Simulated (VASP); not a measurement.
# Bi in VASP: a series of runs

The runs below take Bi through single point, with r2SCAN, PBEsol, HSE06, b88 exchange, pbe correlation, PBE0.

All numbers are computed with VASP 6.6.1; they aren't measurements. Logs are shortened: lines on timing, memory, paths and dates and some standing lists are left out, and cuts for length are marked.

**1. The cell of the first run**

The structure is trigonal, space group R-3m (No. 166). Conventional cell: a = 4.624 Å, b = 4.624 Å, c = 12.046 Å, α = 90.00°, β = 90.00°, γ = 120.00°. Bi (site symmetry 3m) has 6 Bi at 3.12 to 3.59 Å within 4.1 Å.

**2. Single point, r2SCAN**

Input file POSCAR:

```
Bi
1.0
    2.3119720748      1.3348176998      4.0152352947
   -2.3119720748      1.3348176998      4.0152352947
    0.0000000000     -2.6696353996      4.0152352947
Bi
2
Direct
    0.7660000000      0.7660000000      0.7660000000
    0.2340000000      0.2340000000      0.2340000000
```

Input file INCAR.step1:

```
SYSTEM = Bi
  PREC = Accurate
  ENCUT = 520
  ISMEAR = -1
  SIGMA = 0.05
  LREAL = .False.
  LASPH = .True.
  NELM = 100
  NBANDS = 22
  GGA = PE
  ALGO = Normal
  EDIFF = 1E-4
  LWAVE = .True.
  LCHARG = .False.
```

Input file INCAR.step2:

```
SYSTEM = Bi
  PREC = Accurate
  ENCUT = 520
  EDIFF = 1E-7
  ISMEAR = -1
  SIGMA = 0.05
  LREAL = .False.
  LASPH = .True.
  NELM = 100
  ALGO = Normal
  ISIF = 2
  LWAVE = .False.
  LCHARG = .False.
  METAGGA = R2SCAN
  LMIXTAU = .True.
  NBANDS = 22
  ISTART = 1
```

Input file KPOINTS:

```
Automatic mesh
0
Gamma
  7 7 7
  0 0 0
```

Potentials or basis: VASP PAW PBE potentials, release 64 (Bi_d).

On the command line:

```
> cat potpaw_PBE.64/Bi_d/POTCAR > POTCAR
> cp INCAR.step1 INCAR
> mpirun -np 1 vasp_std > vasp.out
> cp INCAR.step2 INCAR
> mpirun -np 1 vasp_std > vasp.out
```

OUTCAR:

```text
SYSTEM = Bi
   PREC = Accurate
   ENCUT = 520
   EDIFF = 1E-7
   ISMEAR = -1
   LREAL = .False.
   LASPH = .True.
   NELM = 100
   ISIF = 2
   METAGGA = R2SCAN
   ISTART = 1

 ion  position               nearest neighbor table
   1  0.766  0.766  0.766-   2 3.12   2 3.12   2 3.12   2 3.59   2 3.59   2 3.59
   2  0.234  0.234  0.234-   1 3.12   1 3.12   1 3.12   1 3.59   1 3.59   1 3.59

  LATTYP: Found a trigonal (rhomboedric) cell.
 ALAT       =     4.8217286981
 COS(alpha) =     0.5401781303

  Lattice vectors:

 A1 = (   2.3119720748,   1.3348176998,   4.0152352947)
 A2 = (  -2.3119720748,   1.3348176998,   4.0152352947)
 A3 = (   0.0000000000,  -2.6696353996,   4.0152352947)

Analysis of symmetry for initial positions (statically):
=====================================================================
 Subroutine PRICEL returns:
 Original cell was already a primitive cell.

 Routine SETGRP: Setting up the symmetry group for a
 trigonal (rhombohedral) supercell.

 Subroutine GETGRP returns: Found 12 space group operations
 (whereof 12 operations were pure point group operations)
 out of a pool of 12 trial point group operations.

The static configuration has the point symmetry D_3d.

Analysis of symmetry for dynamics (positions and initial velocities):
=====================================================================
 Subroutine PRICEL returns:
 Original cell was already a primitive cell.

 Routine SETGRP: Setting up the symmetry group for a
 trigonal (rhombohedral) supercell.

 Subroutine GETGRP returns: Found 12 space group operations
 (whereof 12 operations were pure point group operations)
 out of a pool of 12 trial point group operations.

The dynamic configuration has the point symmetry D_3d.

 Subroutine INISYM returns: Found 12 space group operations
 (whereof 12 operations are pure point group operations),
 and found     1 'primitive' translations

----------------------------------------------------------------------------------------

                                     Primitive cell

  volume of cell :      74.3476

  direct lattice vectors                    reciprocal lattice vectors
     2.311972075  1.334817700  4.015235295     0.216265588  0.124860995  0.083017136
    -2.311972075  1.334817700  4.015235295    -0.216265588  0.124860995  0.083017136
     0.000000000 -2.669635400  4.015235295     0.000000000 -0.249721991  0.083017136

  length of vectors
     4.821728698  4.821728698  4.821728698     0.263159491  0.263159491  0.263159491

  position of ions in fractional coordinates (direct lattice)
     0.766000000  0.766000000  0.766000000
     0.234000000  0.234000000  0.234000000

  ion indices of the primitive-cell ions
   primitive index   ion index
                 1           1
                 2           2

----------------------------------------------------------------------------------------

 KPOINTS: Automatic mesh

Automatic generation of k-mesh.
 Grid dimensions read from file:
 generate k-points for:    7    7    7

 Generating k-lattice:

  Cartesian coordinates                     Fractional coordinates (reciprocal lattice)
     0.030895084  0.017837285  0.011859591     0.142857143  0.000000000  0.000000000
    -0.030895084  0.017837285  0.011859591     0.000000000  0.142857143  0.000000000
     0.000000000 -0.035674570  0.011859591     0.000000000  0.000000000  0.142857143

  Length of vectors
     0.037594213  0.037594213  0.037594213

  Shift w.r.t. Gamma in fractional coordinates (k-lattice)
     0.000000000  0.000000000  0.000000000

 Subroutine IBZKPT returns following result:
 ===========================================

 Found     44 irreducible k-points:

 Following reciprocal coordinates:
            Coordinates               Weight
  0.000000  0.000000  0.000000      1.000000
  0.142857  0.000000 -0.000000      6.000000
  0.285714 -0.000000  0.000000      6.000000
  0.428571  0.000000 -0.000000      6.000000
  0.142857  0.142857 -0.000000      6.000000
  0.285714  0.142857  0.000000     12.000000
[... 16 lines left out ...]
  0.285714  0.285714  0.142857      6.000000
  0.428571  0.285714  0.142857     12.000000
 [... further k-points ...]
   k-points           NKPTS =     44   k-points in BZ     NKDIM =     44   number of bands    NBANDS=     22
   number of dos      NEDOS =    301   number of ions     NIONS =      2
   total plane-waves  NPLWV =  46656
   dimension x,y,z NGX =    36 NGY =   36 NGZ =   36
   dimension x,y,z NGXF=    72 NGYF=   72 NGZF=   72
   ions per type =               2
   NGX,Y,Z   is equivalent  to a cutoff of  12.41, 12.41, 12.41 a.u.
   NGXF,Y,Z  is equivalent  to a cutoff of  24.82, 24.82, 24.82 a.u.
 SYSTEM =  Bi
   PREC   = accura    normal or accurate (medium, high low for compatibility)
   ISTART =      1    job   : 0-new  1-cont  2-samecut
   ICHARG =      0    charge: 1-file 2-atom 10-const
   ISPIN  =      1    spin polarized calculation?
   LNONCOLLINEAR =      F non collinear calculations
   LSORBIT =      F    spin-orbit coupling
   LASPH  =      T    aspherical Exc in radial PAW
   ENCUT  =  520.0 eV  38.22 Ry    6.18 a.u.   8.97  8.97  8.97*2*pi/ulx,y,z
   NELM   =    100;   NELMIN=  2; NELMDL=  0     # of ELM steps
   EDIFF  = 0.1E-06   stopping-criterion for ELM
   LREAL  =      F    real-space projection
   EDIFFG = 0.1E-05   stopping-criterion for IOM
   NSW    =      0    number of steps for IOM
   IBRION =     -1    ionic relax: 0-MD 1-quasi-New 2-CG
   NFREE  =      0    steps in history (QN), initial steepest desc. (CG)
   ISIF   =      2    stress and relaxation
   ISYM   =      2    0-nonsym 1-usesym 2-fastsym
   POTIM  = 0.5000    time-step for ionic-motion
   TEBEG  =    0.0;   TEEND  =   0.0 temperature during run
   PSTRESS=    0.0 pullay stress
   NELECT =      30.0000    total number of electrons
   NUPDOWN=      -1.0000    fix difference up-down
   EMIN   =  10.00;   EMAX   =-10.00  energy-range for DOS
   EFERMI =   0.00;   METHOD = LEGACY
   ISMEAR =    -1;   SIGMA  =   0.05  broadening in eV -4-tet -1-fermi 0-gaus
   EFERMI_NEDOS =   21; number of points for ismear=-14 and -15
   IALGO  =     38    algorithm
   IMIX   =      4    mixing-type and parameters
     AMIX     =   0.40;   BMIX     =  1.00
     AMIX_MAG =   1.60;   BMIX_MAG =  1.00
  volume/ion in A,a.u.               =      37.17       250.86
  Fermi-wavevector in a.u.,A,eV,Ry     =   1.209743  2.286082 19.911817  1.463477
  Thomas-Fermi vector in A             =   2.345311
   LORBIT       =      0    0 simple, 1 ext, 2 COOP (PROOUT), +10 PAW based schemes
   METAGGA = R2SCAN    functional components
   LHFCALC =     F    Hartree Fock is set to
   AEXX    =    0.0000 exact exchange contribution
   IVDW    =     0    specifies the selected vdW correction
   LEPSILON=     F    determine dielectric tensor
   LRPA    =     F    only Hartree local field effects (RPA)
 non-spin polarized calculation
  energy-cutoff  :      520.00
  volume of cell :       74.35
 maximum number of plane-waves:      2028
   NGX = 17   NGY = 17   NGZ = 17

 number of electron      29.9999997 magnetization

 Free energy of the ion-electron system (eV)
  ---------------------------------------------------
  ext. energy  EPLUGINS =         0.00000000
  ---------------------------------------------------
  free energy    TOTEN  =      -117.00461750 eV

  energy without entropy =     -117.00359422  energy(sigma->0) =     -117.00410586

 E-fermi :   5.6052     XC(G=0):  -9.9279

 val. band max:        5.4679951867   @ k =   0.4286   0.2857   0.2857
 cond. band min:       5.7331250675   @ k =   0.4286   0.0000  -0.0000
 fundamental gap:      0.2651298808
 Fermi energy:         5.6051603908

 k-point     1 :       0.0000    0.0000    0.0000
  band No.  band energies     occupation
      1     -17.9266      2.00000
      2     -17.9266      2.00000
      3     -17.7854      2.00000
      4     -17.7854      2.00000
      5     -17.7677      2.00000
      6     -17.6144      2.00000
[... 14 lines left out ...]
     21      11.8160      0.00000
     22      12.1016      0.00000

 k-point     2 :       0.1429    0.0000   -0.0000
  band No.  band energies     occupation
      1     -17.9133      2.00000
      2     -17.9092      2.00000
      3     -17.7795      2.00000
      4     -17.7750      2.00000
      5     -17.7588      2.00000
      6     -17.6234      2.00000
[... 14 lines left out ...]
     21      12.0441      0.00000
     22      13.4807      0.00000

 k-point     3 :       0.2857   -0.0000    0.0000
  band No.  band energies     occupation
      1     -17.8788      2.00000
      2     -17.8606      2.00000
      3     -17.7666      2.00000
      4     -17.7470      2.00000
      5     -17.7321      2.00000
      6     -17.6534      2.00000
[... 14 lines left out ...]
     21      13.0385      0.00000
     22      15.8037      0.00000

 k-point     4 :       0.4286    0.0000   -0.0000
  band No.  band energies     occupation
      1     -17.8434      2.00000
      2     -17.7940      2.00000
      3     -17.7554      2.00000
      4     -17.7153      2.00000
      5     -17.7109      2.00000
      6     -17.6796      2.00000
[... 14 lines left out ...]
     21      14.7039      0.00000
     22      15.1804      0.00000

 k-point     5 :       0.1429    0.1429   -0.0000
  band No.  band energies     occupation
      1     -17.9244      2.00000
      2     -17.8914      2.00000
      3     -17.7843      2.00000
      4     -17.7699      2.00000
      5     -17.7550      2.00000
      6     -17.6271      2.00000
[... 417 lines left out ...]
 k-point    22 :      -0.1429    0.1429    0.1429
  band No.  band energies     occupation
      1     -17.9090      2.00000
      2     -17.8417      2.00000
      3     -17.7809      2.00000
      4     -17.7428      2.00000
      5     -17.7291      2.00000
      6     -17.6566      2.00000
[... 14 lines left out ...]
     21      13.5214      0.00000
     22      14.5459      0.00000

 k-point    23 :       0.2857    0.2857    0.1429
  band No.  band energies     occupation
      1     -17.9104      2.00000
      2     -17.8590      2.00000
      3     -17.7793      2.00000
      4     -17.7580      2.00000
      5     -17.7438      2.00000
      6     -17.6369      2.00000
[... 14 lines left out ...]
     21      13.6499      0.00000
     22      14.0985      0.00000

 k-point    24 :       0.4286    0.2857    0.1429
  band No.  band energies     occupation
      1     -17.8952      2.00000
      2     -17.8274      2.00000
      3     -17.7710      2.00000
      4     -17.7449      2.00000
      5     -17.7264      2.00000
      6     -17.6537      2.00000
[... 14 lines left out ...]
     21      14.2113      0.00000
     22      15.0703      0.00000

 [... further k-points ...]

------------------------ aborting loop because EDIFF is reached ----------------------------------------

  FORCE on cell =-STRESS in cart. coord.  units (eV):
  Direction    XX          YY          ZZ          XY          YZ          ZX
  --------------------------------------------------------------------------------------
  -------------------------------------------------------------------------------------
  Total       -0.8216683     -0.8216683     -0.5120225      0.0000000      0.0000000      0.0000000
  in kB      -17.7068107    -17.7068107    -11.0339969      0.0000000      0.0000000      0.0000000
  external PRESSURE =     -15.4825395 kB  Pullay stress =       0.0000000 kB

 VOLUME and BASIS-vectors are now :
 -----------------------------------------------------------------------------
  energy-cutoff  :      520.00
  volume of cell :       74.35
      direct lattice vectors                 reciprocal lattice vectors
     2.311972075  1.334817700  4.015235295     0.216265588  0.124860995  0.083017136
    -2.311972075  1.334817700  4.015235295    -0.216265588  0.124860995  0.083017136
     0.000000000 -2.669635400  4.015235295     0.000000000 -0.249721991  0.083017136

 POSITION                                       TOTAL-FORCE (eV/Angst)
 -----------------------------------------------------------------------------------
      0.00000      0.00000      9.22701         0.000000     -0.000000      0.229102
      0.00000      0.00000      2.81870         0.000000      0.000000     -0.229102
 -----------------------------------------------------------------------------------
    total drift:                               -0.000000      0.000000     -0.000000

  FREE ENERGIE OF THE ION-ELECTRON SYSTEM (eV)
  ---------------------------------------------------
  free  energy   TOTEN  =      -117.0046175027 eV

  energy  without entropy=     -117.0035942242  energy(sigma->0) =     -117.00410586
```

Wall time 3.9 min (1 thread of Intel Xeon Platinum 8488C (Sapphire Rapids), shared host); peak memory 0.24 GiB.

What came out:

| Item | Value |
| --- | --- |
| Free energy | -117.0046 eV |
| Pressure | -1.5 GPa |
| Largest force | 0.229 eV/Å |

Forces in eV/Å, atoms in the order of the input:
```
Bi   0.000  0.000  0.229
Bi   0.000  0.000 -0.229
```

Stress tensor (GPa, compression positive):
```
-1.77  0.00  0.00
 0.00 -1.77  0.00
 0.00  0.00 -1.10
```

Caveat: the PAW data sets were made with another functional, which shifts forces and pressure a little; spin-orbit coupling is left out, which moves the levels of the heavy elements.

[end of part 1 of 2]
